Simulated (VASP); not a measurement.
# Tl (Fm-3m) in VASP: relaxation of cell and atoms with PBEsol

Aim: the relaxation of cell and atoms of Tl with PBEsol.

All numbers are computed with VASP 6.6.1; they aren't measurements. Logs are shortened: lines on timing, memory, paths and dates and some standing lists are left out, and cuts for length are marked.

## (1) The cell of the first run

It takes space group Fm-3m (No. 225, cubic). The conventional cell has a = 4.850 Å, b = 4.850 Å, c = 4.850 Å, α = 90.00°, β = 90.00°, γ = 90.00°. Within 4.5 Å of Tl (site symmetry m-3m) lie 12 Tl at 3.43 Å.

This isn't the form of Tl at room conditions, which is hcp.

## (2) Relaxation of cell and atoms, PBEsol

The input, INCAR:

```
ALGO = Normal ; EDIFF = 1E-6
EDIFFG = -0.01 ; ENCUT = 600
GGA = PS ; IBRION = 2
ISIF = 3 ; ISMEAR = 0
LASPH = True ; LCHARG = False
LREAL = False ; LWAVE = False
NELM = 80 ; NSW = 80
PREC = Accurate ; SIGMA = 0.1
```

The input, KPOINTS:

```
k-points
0
Gamma
  16 16 16
```

The input, POSCAR:

```
Tl
1.0
    0.0000000000      2.4250872524      2.4250872524
    2.4250872524      0.0000000000      2.4250872524
    2.4250872524      2.4250872524      0.0000000000
Tl
1
Direct
    0.0000000000      0.0000000000      0.0000000000
```

Potentials or basis: VASP PAW PBE potentials, release 64 (Tl_d).

The run is started by

```
$ cat potpaw_PBE.64/Tl_d/POTCAR > POTCAR
$ mpirun -np 1 vasp_std > vasp.out
```

OUTCAR:

```text
EDIFF = 1E-6
   EDIFFG = -0.01
   ENCUT = 600
   GGA = PS
   IBRION = 2
   ISIF = 3
   ISMEAR = 0
   LASPH = True
   LREAL = False
   NELM = 80
   NSW = 80
   PREC = Accurate

 ion  position               nearest neighbor table
   1  0.000  0.000  0.000-

  LATTYP: Found a face centered cubic cell.
 ALAT       =     4.8501745048

  Lattice vectors:

 A1 = (   0.0000000000,   2.4250872524,   2.4250872524)
 A2 = (   2.4250872524,   0.0000000000,   2.4250872524)
 A3 = (   2.4250872524,   2.4250872524,   0.0000000000)

Analysis of symmetry for initial positions (statically):
=====================================================================
 Subroutine PRICEL returns:
 Original cell was already a primitive cell.

 Routine SETGRP: Setting up the symmetry group for a
 face centered cubic supercell.

 Subroutine GETGRP returns: Found 48 space group operations
 (whereof 48 operations were pure point group operations)
 out of a pool of 48 trial point group operations.

The static configuration has the point symmetry O_h .

Analysis of symmetry for dynamics (positions and initial velocities):
=====================================================================
 Subroutine PRICEL returns:
 Original cell was already a primitive cell.

 Routine SETGRP: Setting up the symmetry group for a
 face centered cubic supercell.

 Subroutine GETGRP returns: Found 48 space group operations
 (whereof 48 operations were pure point group operations)
 out of a pool of 48 trial point group operations.

The dynamic configuration has the point symmetry O_h .

 Subroutine INISYM returns: Found 48 space group operations
 (whereof 48 operations are pure point group operations),
 and found     1 'primitive' translations

----------------------------------------------------------------------------------------

                                     Primitive cell

  volume of cell :      28.5241

  direct lattice vectors                    reciprocal lattice vectors
     0.000000000  2.425087252  2.425087252    -0.206178149  0.206178149  0.206178149
     2.425087252  0.000000000  2.425087252     0.206178149 -0.206178149  0.206178149
     2.425087252  2.425087252  0.000000000     0.206178149  0.206178149 -0.206178149

  length of vectors
     3.429591282  3.429591282  3.429591282     0.357111029  0.357111029  0.357111029

  position of ions in fractional coordinates (direct lattice)
     0.000000000  0.000000000  0.000000000

  ion indices of the primitive-cell ions
   primitive index   ion index
                 1           1

----------------------------------------------------------------------------------------

 KPOINTS: k-points

Automatic generation of k-mesh.
 Grid dimensions read from file:
 generate k-points for:   16   16   16

 Generating k-lattice:

  Cartesian coordinates                     Fractional coordinates (reciprocal lattice)
    -0.012886134  0.012886134  0.012886134     0.062500000  0.000000000  0.000000000
     0.012886134 -0.012886134  0.012886134     0.000000000  0.062500000  0.000000000
     0.012886134  0.012886134 -0.012886134     0.000000000  0.000000000  0.062500000

  Length of vectors
     0.022319439  0.022319439  0.022319439

  Shift w.r.t. Gamma in fractional coordinates (k-lattice)
     0.000000000  0.000000000  0.000000000

 Subroutine IBZKPT returns following result:
 ===========================================

 Found    145 irreducible k-points:

 Following reciprocal coordinates:
            Coordinates               Weight
  0.000000  0.000000  0.000000      1.000000
  0.062500  0.000000  0.000000      8.000000
  0.125000  0.000000  0.000000      8.000000
  0.187500  0.000000  0.000000      8.000000
  0.250000  0.000000  0.000000      8.000000
  0.312500  0.000000  0.000000      8.000000
[... 16 lines left out ...]
 -0.125000  0.062500  0.000000     24.000000
[... 24 lines left out ...]
   IBRION =      2    ionic relax: 0-MD 1-quasi-New 2-CG
   NFREE  =      1    steps in history (QN), initial steepest desc. (CG)
   ISIF   =      3    stress and relaxation
   ISYM   =      2    0-nonsym 1-usesym 2-fastsym
   POTIM  = 0.5000    time-step for ionic-motion
   TEBEG  =    0.0;   TEEND  =   0.0 temperature during run
   PSTRESS=    0.0 pullay stress
   NELECT =      13.0000    total number of electrons
   NUPDOWN=      -1.0000    fix difference up-down
   EMIN   =  10.00;   EMAX   =-10.00  energy-range for DOS
   EFERMI =   0.00;   METHOD = LEGACY
   ISMEAR =     0;   SIGMA  =   0.10  broadening in eV -4-tet -1-fermi 0-gaus
   EFERMI_NEDOS =   21; number of points for ismear=-14 and -15
   IALGO  =     38    algorithm
   IMIX   =      4    mixing-type and parameters
     AMIX     =   0.40;   BMIX     =  1.00
     AMIX_MAG =   1.60;   BMIX_MAG =  1.00
  volume/ion in A,a.u.               =      28.52       192.49
  Fermi-wavevector in a.u.,A,eV,Ry     =   1.259849  2.380770 21.595441  1.587220
  Thomas-Fermi vector in A             =   2.393388
   LORBIT       =      0    0 simple, 1 ext, 2 COOP (PROOUT), +10 PAW based schemes
   GGA     = PS    functional components
   LHFCALC =     F    Hartree Fock is set to
   AEXX    =    0.0000 exact exchange contribution
   IVDW    =     0    specifies the selected vdW correction
   LEPSILON=     F    determine dielectric tensor
   LRPA    =     F    only Hartree local field effects (RPA)
 conjugate gradient relaxation of ions
 non-spin polarized calculation
 Gauss-broadening in eV      SIGMA  =   0.10
  energy-cutoff  :      600.00
  volume of cell :       28.52
 maximum number of plane-waves:       964
   NGX = 13   NGY = 13   NGZ = 13

--------------------------------------- Ionic step        1  -------------------------------------------

 number of electron      13.0000000 magnetization

 Free energy of the ion-electron system (eV)
  ---------------------------------------------------
  ext. energy  EPLUGINS =         0.00000000
  ---------------------------------------------------
  free energy    TOTEN  =        -2.61778004 eV

  energy without entropy =       -2.61493400  energy(sigma->0) =       -2.61635702

------------------------ aborting loop because EDIFF is reached ----------------------------------------

  FORCE on cell =-STRESS in cart. coord.  units (eV):
  Direction    XX          YY          ZZ          XY          YZ          ZX
  --------------------------------------------------------------------------------------
  -------------------------------------------------------------------------------------
  Total       -0.0552706     -0.0552706     -0.0552706     -0.0000000     -0.0000000      0.0000000
  in kB       -3.1045075     -3.1045075     -3.1045075     -0.0000000     -0.0000000      0.0000000
  external PRESSURE =      -3.1045075 kB  Pullay stress =       0.0000000 kB

 VOLUME and BASIS-vectors are now :
 -----------------------------------------------------------------------------
  energy-cutoff  :      600.00
  volume of cell :       28.52
      direct lattice vectors                 reciprocal lattice vectors
     0.000000000  2.425087252  2.425087252    -0.206178149  0.206178149  0.206178149
     2.425087252  0.000000000  2.425087252     0.206178149 -0.206178149  0.206178149
     2.425087252  2.425087252  0.000000000     0.206178149  0.206178149 -0.206178149

 POSITION                                       TOTAL-FORCE (eV/Angst)
 -----------------------------------------------------------------------------------
      0.00000      0.00000      0.00000         0.000000      0.000000      0.000000
 -----------------------------------------------------------------------------------
    total drift:                               -0.000000     -0.000000     -0.000000

  FREE ENERGIE OF THE ION-ELECTRON SYSTEM (eV)
  ---------------------------------------------------
  free  energy   TOTEN  =        -2.6177800446 eV

  energy  without entropy=       -2.6149340022  energy(sigma->0) =       -2.61635702

--------------------------------------- Ionic step        2  -------------------------------------------

 number of electron      13.0000000 magnetization

 Free energy of the ion-electron system (eV)
  ---------------------------------------------------
  ext. energy  EPLUGINS =         0.00000000
  ---------------------------------------------------
  free energy    TOTEN  =        -2.61801010 eV

  energy without entropy =       -2.61519563  energy(sigma->0) =       -2.61660287

 E-fermi :   6.4766     XC(G=0): -10.4207

 val. band max:        6.4752597768   @ k =  -0.3125   0.1875   0.0000
 cond. band min:       6.5191846128   @ k =  -0.4375   0.3750   0.1250
 fundamental gap:      0.0439248360
 Fermi energy:         6.4766379120

 k-point     1 :       0.0000    0.0000    0.0000
  band No.  band energies     occupation
      1      -5.0643      2.00000
      2      -5.0643      2.00000
      3      -5.0643      2.00000
      4      -4.7769      2.00000
      5      -4.7769      2.00000
      6      -3.6457      2.00000
      7      16.8627      0.00000
      8      16.8627      0.00000
      9      16.8627      0.00000
     10      17.4411      0.00000
[... 287 lines left out ...]
 k-point    24 :      -0.0625    0.0625    0.0000
  band No.  band energies     occupation
      1      -5.0761      2.00000
      2      -5.0393      2.00000
      3      -5.0309      2.00000
      4      -4.7936      2.00000
      5      -4.7691      2.00000
      6      -3.4178      2.00000
      7      14.9430      0.00000
      8      15.6220      0.00000
      9      17.0540      0.00000
     10      17.5860      0.00000

 [... further k-points ...]
[... 5 lines left out ...]
  --------------------------------------------------------------------------------------
  -------------------------------------------------------------------------------------
  Total       -0.0017952     -0.0017952     -0.0017952     -0.0000000     -0.0000000      0.0000000
  in kB       -0.1016483     -0.1016483     -0.1016483     -0.0000000     -0.0000000      0.0000000
  external PRESSURE =      -0.1016483 kB  Pullay stress =       0.0000000 kB

 VOLUME and BASIS-vectors are now :
 -----------------------------------------------------------------------------
  energy-cutoff  :      600.00
  volume of cell :       28.30
      direct lattice vectors                 reciprocal lattice vectors
    -0.000000000  2.418620998  2.418620998    -0.206729372  0.206729372  0.206729372
     2.418620998 -0.000000000  2.418620998     0.206729372 -0.206729372  0.206729372
     2.418620998  2.418620998 -0.000000000     0.206729372  0.206729372 -0.206729372

 POSITION                                       TOTAL-FORCE (eV/Angst)
 -----------------------------------------------------------------------------------
      0.00000     -0.00000      0.00000         0.000000      0.000000     -0.000000
 -----------------------------------------------------------------------------------
    total drift:                               -0.000000     -0.000000     -0.000000

  FREE ENERGIE OF THE ION-ELECTRON SYSTEM (eV)
  ---------------------------------------------------
  free  energy   TOTEN  =        -2.6180100978 eV

  energy  without entropy=       -2.6151956328  energy(sigma->0) =       -2.61660287

 reached required accuracy - stopping structural energy minimisation
```

It took 73 s on 1 thread of Intel Xeon 8259CL, shared host; peak memory 0.2 GiB.

What came out:

```
Free energy                           : -2.6180 eV
Relaxed volume                        : 28.30 Å³/atom
Relaxed cell                          : a = 3.420 Å, b = 3.420 Å, c = 3.420 Å, α = 60.00°, β = 60.00°, γ = 60.00°
Space group after relaxing (to 0.1 Å) : Fm-3m (No. 225)
Energy gained by relaxing             : 0.2 meV/atom
Ionic steps                           : 2
Pressure after relaxing               : 0.0 GPa
Band gap on the k mesh                : zero (an odd number of electrons rules out a gap without spin polarisation)
```

The path:
```tsv
step	energy change (eV)	largest force (eV/Å)	pressure (GPa)	volume (Å³)
1	0.0000	0.0000	-0.31	28.52
2	-0.0002	0.0000	-0.01	28.30
```

Final structure:
```
CELL_PARAMETERS angstrom
0.00000 2.41862 2.41862
2.41862 0.00000 2.41862
2.41862 2.41862 0.00000
ATOMIC_POSITIONS crystal
Tl 0.00000 0.00000 0.00000
```

Caveat: the PAW data sets were made with another functional, which shifts forces and pressure a little; spin-orbit coupling is left out, which moves the levels of the heavy elements.

The gap in the log of VASP goes by the Fermi energy; the results here count the filled bands.